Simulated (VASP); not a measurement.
# GaSi2S2 (I4/mmm) in VASP: single point with PBE

Aim: the single point of GaSi2S2 with PBE.

Program: VASP 6.6.1. These are calculated values, not measurements. Logs are shortened: lines on timing, memory, paths and dates and some standing lists are left out, and cuts for length are marked.

## (1) The cell of the first run

Symmetry: I4/mmm, No. 139, tetragonal system. The conventional cell has a = 4.674 Å, b = 4.674 Å, c = 9.347 Å, α = 90.00°, β = 90.00°, γ = 90.00°. Within 3.9 Å of Ga (site symmetry 4/mmm) lie 10 S at 2.97 to 3.72 Å and 8 Si at 3.30 Å. Within 3.4 Å of Si (site symmetry -4m2) lie 4 S at 2.42 Å and 4 Ga at 3.30 Å and 4 Si at 3.30 Å. S (site symmetry 4mm) has 4 Si at 2.42 Å and 1 Ga at 2.97 Å within 3.2 Å.

## (2) Single point, PBE

Input file INCAR:

```
SYSTEM = GaSi2S2
ALGO = Normal
EDIFF = 1E-6
ENCUT = 500
GGA = PE
GGA_COMPAT = .FALSE.
ISIF = 2
ISMEAR = 0
LASPH = .TRUE.
LCHARG = .FALSE.
LREAL = .FALSE.
LWAVE = .FALSE.
NBANDS = 24
NELM = 120
PREC = Accurate
SIGMA = 0.2
```

Input file KPOINTS:

```
k-points
0
G
  6 6 6
  0 0 0
```

Input file POSCAR:

```
GaSi2S2
1.0
   -2.3369569145      2.3369569145      4.6735870234
    2.3369569145     -2.3369569145      4.6735870234
    2.3369569145      2.3369569145     -4.6735870234
Ga Si S
1 2 2
Direct
    0.0000000000      0.0000000000      0.0000000000
    0.7500000000      0.2500000000      0.5000000000
    0.2500000000      0.7500000000      0.5000000000
    0.3177964730      0.3177964730      0.0000000000
    0.6822035270      0.6822035270      0.0000000000
```

Potentials or basis: VASP PAW PBE potentials, release 64 (Ga_d, Si, S).

Command:

```sh
cat potpaw_PBE.64/Ga_d/POTCAR potpaw_PBE.64/Si/POTCAR potpaw_PBE.64/S/POTCAR > POTCAR
mpirun -np 1 vasp_std > vasp.out
```

OUTCAR:

```text
SYSTEM = GaSi2S2
   EDIFF = 1E-6
   ENCUT = 500
   GGA = PE
   ISIF = 2
   ISMEAR = 0
   LASPH = .TRUE.
   LREAL = .FALSE.
   NELM = 120
   PREC = Accurate

 ion  position               nearest neighbor table
   1  0.000  0.000  0.000-
   2  0.750  0.250  0.500-   4 2.42   5 2.42   4 2.42   5 2.42
   3  0.250  0.750  0.500-   4 2.42   5 2.42   4 2.42   5 2.42
   4  0.318  0.318  0.000-   2 2.42   3 2.42   3 2.42   2 2.42
   5  0.682  0.682  0.000-   3 2.42   2 2.42   2 2.42   3 2.42

  LATTYP: Found a body centered tetragonal cell.
 ALAT       =     4.6739138290
 C/A-ratio  =     1.9998601576

  Lattice vectors:

 A1 = (  -2.3369569145,   2.3369569145,   4.6735870234)
 A2 = (   2.3369569145,  -2.3369569145,   4.6735870234)
 A3 = (   2.3369569145,   2.3369569145,  -4.6735870234)

Analysis of symmetry for initial positions (statically):
=====================================================================
 Subroutine PRICEL returns:
 Original cell was already a primitive cell.

 Routine SETGRP: Setting up the symmetry group for a
 body centered tetragonal supercell.

 Subroutine GETGRP returns: Found 16 space group operations
 (whereof 16 operations were pure point group operations)
 out of a pool of 16 trial point group operations.

The static configuration has the point symmetry D_4h.

Analysis of symmetry for dynamics (positions and initial velocities):
=====================================================================
 Subroutine PRICEL returns:
 Original cell was already a primitive cell.

 Routine SETGRP: Setting up the symmetry group for a
 body centered tetragonal supercell.

 Subroutine GETGRP returns: Found 16 space group operations
 (whereof 16 operations were pure point group operations)
 out of a pool of 16 trial point group operations.

The dynamic configuration has the point symmetry D_4h.

 Subroutine INISYM returns: Found 16 space group operations
 (whereof 16 operations are pure point group operations),
 and found     1 'primitive' translations

----------------------------------------------------------------------------------------

                                     Primitive cell

  volume of cell :     102.0967

  direct lattice vectors                    reciprocal lattice vectors
    -2.336956914  2.336956914  4.673587023     0.000000000  0.213953452  0.106984207
     2.336956914 -2.336956914  4.673587023     0.213953452  0.000000000  0.106984207
     2.336956914  2.336956914 -4.673587023     0.213953452  0.213953452  0.000000000

  length of vectors
     5.724085159  5.724085159  5.724085159     0.239210577  0.239210577  0.302575874

  position of ions in fractional coordinates (direct lattice)
     0.000000000  0.000000000  0.000000000
     0.750000000  0.250000000  0.500000000
     0.250000000  0.750000000  0.500000000
     0.317796473  0.317796473  0.000000000
     0.682203527  0.682203527  0.000000000

  ion indices of the primitive-cell ions
   primitive index   ion index
                 1           1
                 2           2
                 3           3
                 4           4
                 5           5

----------------------------------------------------------------------------------------

 KPOINTS: k-points

Automatic generation of k-mesh.
 Grid dimensions read from file:
 generate k-points for:    6    6    6

 Generating k-lattice:

  Cartesian coordinates                     Fractional coordinates (reciprocal lattice)
     0.000000000  0.035658909  0.017830701     0.166666667 -0.000000000  0.000000000
     0.035658909  0.000000000  0.017830701    -0.000000000  0.166666667  0.000000000
     0.035658909  0.035658909  0.000000000     0.000000000  0.000000000  0.166666667

  Length of vectors
     0.039868430  0.039868430  0.050429312

  Shift w.r.t. Gamma in fractional coordinates (k-lattice)
     0.000000000  0.000000000  0.000000000

 Subroutine IBZKPT returns following result:
 ===========================================

 Found     30 irreducible k-points:

 Following reciprocal coordinates:
            Coordinates               Weight
  0.000000  0.000000  0.000000      1.000000
  0.166667 -0.000000  0.000000      8.000000
  0.333333  0.000000  0.000000      8.000000
  0.500000 -0.000000  0.000000      4.000000
  0.166667  0.166667  0.000000      8.000000
  0.333333  0.166667  0.000000     16.000000
[... 16 lines left out ...]
 -0.333333 -0.333333  0.166667      8.000000
 -0.166667 -0.333333  0.166667      8.000000
 [... further k-points ...]
   k-points           NKPTS =     30   k-points in BZ     NKDIM =     30   number of bands    NBANDS=     24
   number of dos      NEDOS =    301   number of ions     NIONS =      5
   total plane-waves  NPLWV =  74088
   dimension x,y,z NGX =    42 NGY =   42 NGZ =   42
   dimension x,y,z NGXF=    84 NGYF=   84 NGZF=   84
   ions per type =               1   2   2
   NGX,Y,Z   is equivalent  to a cutoff of  12.20, 12.20, 12.20 a.u.
   NGXF,Y,Z  is equivalent  to a cutoff of  24.40, 24.40, 24.40 a.u.
 SYSTEM =  GaSi2S2
   PREC   = accura    normal or accurate (medium, high low for compatibility)
   ISTART =      0    job   : 0-new  1-cont  2-samecut
   ICHARG =      2    charge: 1-file 2-atom 10-const
   ISPIN  =      1    spin polarized calculation?
   LNONCOLLINEAR =      F non collinear calculations
   LSORBIT =      F    spin-orbit coupling
   LASPH  =      T    aspherical Exc in radial PAW
   ENCUT  =  500.0 eV  36.75 Ry    6.06 a.u.  10.44 10.44 10.44*2*pi/ulx,y,z
   NELM   =    120;   NELMIN=  2; NELMDL= -5     # of ELM steps
   EDIFF  = 0.1E-05   stopping-criterion for ELM
   LREAL  =      F    real-space projection
   EDIFFG = 0.1E-04   stopping-criterion for IOM
   NSW    =      0    number of steps for IOM
   IBRION =     -1    ionic relax: 0-MD 1-quasi-New 2-CG
   NFREE  =      0    steps in history (QN), initial steepest desc. (CG)
   ISIF   =      2    stress and relaxation
   ISYM   =      2    0-nonsym 1-usesym 2-fastsym
   POTIM  = 0.5000    time-step for ionic-motion
   TEBEG  =    0.0;   TEEND  =   0.0 temperature during run
   PSTRESS=    0.0 pullay stress
   NELECT =      33.0000    total number of electrons
   NUPDOWN=      -1.0000    fix difference up-down
   EMIN   =  10.00;   EMAX   =-10.00  energy-range for DOS
   EFERMI =   0.00;   METHOD = LEGACY
   ISMEAR =     0;   SIGMA  =   0.20  broadening in eV -4-tet -1-fermi 0-gaus
   EFERMI_NEDOS =   21; number of points for ismear=-14 and -15
   IALGO  =     38    algorithm
   IMIX   =      4    mixing-type and parameters
     AMIX     =   0.40;   BMIX     =  1.00
     AMIX_MAG =   1.60;   BMIX_MAG =  1.00
  volume/ion in A,a.u.               =      20.42       137.80
  Fermi-wavevector in a.u.,A,eV,Ry     =   1.123506  2.123119 17.174181  1.262267
  Thomas-Fermi vector in A             =   2.260173
   LORBIT       =      0    0 simple, 1 ext, 2 COOP (PROOUT), +10 PAW based schemes
   GGA     = PE    functional components
   LHFCALC =     F    Hartree Fock is set to
   AEXX    =    0.0000 exact exchange contribution
   IVDW    =     0    specifies the selected vdW correction
   LEPSILON=     F    determine dielectric tensor
   LRPA    =     F    only Hartree local field effects (RPA)
 non-spin polarized calculation
 Gauss-broadening in eV      SIGMA  =   0.20
  energy-cutoff  :      500.00
  volume of cell :      102.10
 maximum number of plane-waves:      2617
 NGX is ok and might be reduce to    42

 number of electron      32.9999996 magnetization

 Free energy of the ion-electron system (eV)
  ---------------------------------------------------
  ext. energy  EPLUGINS =         0.00000000
  ---------------------------------------------------
  free energy    TOTEN  =       -20.57946379 eV

  energy without entropy =      -20.53477032  energy(sigma->0) =      -20.55711705

 E-fermi :   5.8864     XC(G=0):  -9.7400

 val. band max:        5.8700166963   @ k =  -0.3333   0.3333   0.1667
 cond. band min:       5.9384403322   @ k =  -0.3333   0.1667   0.0000
 fundamental gap:      0.0684236359
 Fermi energy:         5.8864132237

 k-point     1 :       0.0000    0.0000    0.0000
  band No.  band energies     occupation
      1     -10.0382      2.00000
      2      -9.1949      2.00000
      3      -9.1949      2.00000
      4      -9.1683      2.00000
      5      -9.1624      2.00000
      6      -9.1565      2.00000
[... 16 lines left out ...]
     23      11.3202      0.00000
     24      12.2858      0.00000

 k-point     2 :       0.1667   -0.0000    0.0000
  band No.  band energies     occupation
      1      -9.9023      2.00000
      2      -9.1968      2.00000
      3      -9.1944      2.00000
      4      -9.1659      2.00000
      5      -9.1614      2.00000
      6      -9.1569      2.00000
[... 16 lines left out ...]
     23      10.7179      0.00000
     24      11.4671      0.00000

 k-point     3 :       0.3333    0.0000    0.0000
  band No.  band energies     occupation
      1      -9.5376      2.00000
      2      -9.1993      2.00000
      3      -9.1935      2.00000
      4      -9.1606      2.00000
      5      -9.1576      2.00000
      6      -9.1433      2.00000
[... 16 lines left out ...]
     23      10.2055      0.00000
     24      11.2107      0.00000
[... 514 lines left out ...]
 k-point    23 :      -0.3333   -0.3333    0.1667
  band No.  band energies     occupation
      1      -9.6416      2.00000
      2      -9.2130      2.00000
      3      -9.1936      2.00000
      4      -9.1865      2.00000
      5      -9.1613      2.00000
      6      -9.1567      2.00000
[... 16 lines left out ...]
     23      10.4674      0.00000
     24      10.7716      0.00000

 k-point    24 :      -0.1667   -0.3333    0.1667
  band No.  band energies     occupation
      1      -9.8144      2.00000
      2      -9.1971      2.00000
      3      -9.1934      2.00000
      4      -9.1914      2.00000
      5      -9.1620      2.00000
      6      -9.1568      2.00000
[... 16 lines left out ...]
     23      10.1385      0.00000
     24      11.2525      0.00000

 [... further k-points ...]

------------------------ aborting loop because EDIFF is reached ----------------------------------------

  FORCE on cell =-STRESS in cart. coord.  units (eV):
  Direction    XX          YY          ZZ          XY          YZ          ZX
  --------------------------------------------------------------------------------------
  -------------------------------------------------------------------------------------
  Total        0.0970776      0.0970776     -0.0167139      0.0000000     -0.0000000     -0.0000000
  in kB        1.5234132      1.5234132     -0.2622871      0.0000000     -0.0000000     -0.0000000
  external PRESSURE =       0.9281797 kB  Pullay stress =       0.0000000 kB

 VOLUME and BASIS-vectors are now :
 -----------------------------------------------------------------------------
  energy-cutoff  :      500.00
  volume of cell :      102.10
      direct lattice vectors                 reciprocal lattice vectors
    -2.336956914  2.336956914  4.673587023     0.000000000  0.213953452  0.106984207
     2.336956914 -2.336956914  4.673587023     0.213953452  0.000000000  0.106984207
     2.336956914  2.336956914 -4.673587023     0.213953452  0.213953452  0.000000000

 POSITION                                       TOTAL-FORCE (eV/Angst)
 -----------------------------------------------------------------------------------
      0.00000      0.00000      0.00000         0.000000      0.000000     -0.000000
      0.00000      2.33696      2.33679         0.000000      0.000000     -0.000000
      2.33696      0.00000      2.33679         0.000000      0.000000     -0.000000
      0.00000      0.00000      2.97050        -0.000000     -0.000000     -0.004441
      0.00000      0.00000      6.37668         0.000000      0.000000      0.004441
 -----------------------------------------------------------------------------------
    total drift:                               -0.000000     -0.000000      0.000000

  FREE ENERGIE OF THE ION-ELECTRON SYSTEM (eV)
  ---------------------------------------------------
  free  energy   TOTEN  =       -20.5794637937 eV

  energy  without entropy=      -20.5347703155  energy(sigma->0) =      -20.55711705
```

It took 76 s on 1 thread of Intel Xeon (Emerald Rapids), shared host; peak memory 0.29 GiB.

Results:

```yaml
Free_energy: -20.5795 eV
Pressure: 0.1 GPa
Largest_force: 0.004 eV/Å
Band_gap_on_the_k_mesh: zero (an odd number of electrons rules out a gap without spin polarisation)
```

Forces on the atoms (eV/Å):
```
Ga   0.000  0.000  0.000
Si   0.000  0.000  0.000
Si   0.000  0.000  0.000
S    0.000  0.000 -0.004
S    0.000  0.000  0.004
```

Levels at points of the mesh, in eV from the Fermi level:
```
           k point  band 13  band 14  band 15  band 16  band 17  band 18  band 19  band 20
(0.00, 0.00, 0.00)    -4.57    -4.57    -4.57    -2.05    -0.31     0.40     0.40     1.49
(0.50, 0.00, 0.00)    -5.07    -2.21    -1.91    -1.47     0.46     0.99     1.05     1.49
(0.50, 0.50, 0.00)    -4.15    -3.06    -0.92     0.87     0.96     1.60     1.69     1.87
(0.50, 0.50, 0.50)    -4.39    -4.39    -1.95    -1.63     0.81     2.28     2.60     2.60
```

Caveat: an odd number of electrons without spin polarisation forces a metal; a magnetic or distorted state may lie lower.

The gap in the log of VASP goes by the Fermi energy; the results here count the filled bands.